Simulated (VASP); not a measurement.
Wanted: the native input for a VASP 6.6.1 run.

```yaml
Task: single point
Functional: PBE
Potentials_or_basis: VASP PAW PBE potentials, release 64 (Si, C)
Cutoff: 600 eV
k_mesh: 9 × 9 × 9
Occupations: gaussian, width 0.01 eV
Spin: non-collinear spin, zero start, spin-orbit coupling
Starting_moments: "[[0, 0, 0], [0, 0, 0]] μB"
Dipole_correction: no
Further_INCAR_settings: ALGO = Normal; EDIFF = 1e-06; NBANDS = 20
```

The structure of SiC lies in POSCAR:

```
SiC
1.0
    0.0000000000      2.1769970000      2.1769970000
    2.1769970000      0.0000000000      2.1769970000
    2.1769970000      2.1769970000      0.0000000000
Si C
1 1
Direct
    0.2500000000      0.2500000000      0.2500000000
    0.0000000000      0.0000000000      0.0000000000
```

These files were run (other wordings do the same):

INCAR

```
SYSTEM = SiC
ALGO = Normal
EDIFF = 1E-6
ENCUT = 600
GGA = PE
GGA_COMPAT = .FALSE.
ISIF = 2
ISMEAR = 0
LASPH = .TRUE.
LCHARG = .TRUE.
LNONCOLLINEAR = .TRUE.
LORBIT = 11
LORBMOM = .TRUE.
LREAL = .FALSE.
LSORBIT = .TRUE.
LVHAR = .TRUE.
LWAVE = .FALSE.
MAGMOM = 0 0 0 0 0 0
NBANDS = 20
NELM = 200
PREC = Accurate
SIGMA = 0.01
```

KPOINTS

```
k-points
0
G
  9 9 9
  0 0 0
```

Potentials or basis: VASP PAW PBE potentials, release 64 (Si, C).

Run with:

```console
$ cat potpaw_PBE.64/Si/POTCAR potpaw_PBE.64/C/POTCAR > POTCAR
$ mpirun -np 1 vasp_ncl > vasp.out
```

It gave:

```yaml
Pressure: 3.7 GPa
Net_moment: 0.00 μB per cell
Valence_electrons_inside_the_program's_atomic_spheres: Si 1.68; C 2.55
```

Caveat: the cell stands under pressure.

It took 62 s on 1 thread of Intel(R) Xeon(R) Processor (Emerald Rapids), with other jobs on the host, peak memory 0.25 GiB.
